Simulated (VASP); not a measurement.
A run of VASP 6.6.1 is set up as follows.

INCAR

```
SYSTEM = SbC
PREC     = Accurate       ! precision mode
ENCUT    = 600            ! plane-wave cutoff, eV
EDIFF    = 1E-7           ! SCF threshold, eV
ISMEAR   = 0              ! smearing method
SIGMA    = 0.1            ! smearing width, eV
LREAL    = .False.        ! projectors in reciprocal space
LASPH    = .True.         ! aspherical terms in the spheres
NELM     = 120            ! most SCF steps
ALGO     = Normal         ! electronic algorithm
ISIF     = 3              ! what is computed and relaxed
LWAVE    = .False.        ! write WAVECAR
LCHARG   = .False.        ! write CHGCAR
GGA      = PE             ! functional
IBRION   = 2              ! ionic algorithm
NSW      = 100            ! ionic steps
EDIFFG   = -0.01          ! ionic threshold
GGA_COMPAT= .False.      
NELMIN   = 4
```

Contents of KPOINTS:

```
regular mesh
0
Gamma
  18 18 18
  0 0 0
```

File POSCAR:

```
SbC
1.0
    3.1180290284      0.0000000000      0.0000000000
    0.0000000000      3.1180290284      0.0000000000
    0.0000000000      0.0000000000      3.1180290284
Sb C
1 1
Direct
    0.0000000000      0.0000000000      0.0000000000
    0.5000000000      0.5000000000      0.5000000000
```

Potentials or basis: VASP PAW PBE potentials, release 64 (Sb, C).

Run with:

```sh
$ cat potpaw_PBE.64/Sb/POTCAR potpaw_PBE.64/C/POTCAR > POTCAR
$ mpirun -np 1 vasp_std > vasp.out
```

What does it give for the space group after relaxing (to 0.1 Å)?

Pm-3m (No. 221).

Estimate the relaxed volume.

15.04 Å³/atom.

Predict the relaxed cell.

a = 3.110 Å, b = 3.110 Å, c = 3.110 Å, α = 90.00°, β = 90.00°, γ = 90.00°.

The path:
| step | energy change (eV) | largest force (eV/Å) | pressure (GPa) | volume (Å³) |
| --- | --- | --- | --- | --- |
| 1 | 0.0000 | 0.0000 | -0.80 | 30.31 |
| 2 | -0.0005 | 0.0000 | 0.31 | 29.98 |
| 3 | -0.0006 | 0.0000 | 0.01 | 30.07 |

Caveat: the highest band is partly filled, so the run has too few bands.

Cost: the PBE cell relaxation behind this (2 atoms in its input) needed 87 s on one MPI rank of Intel Xeon 8481C. The host was shared with other jobs.
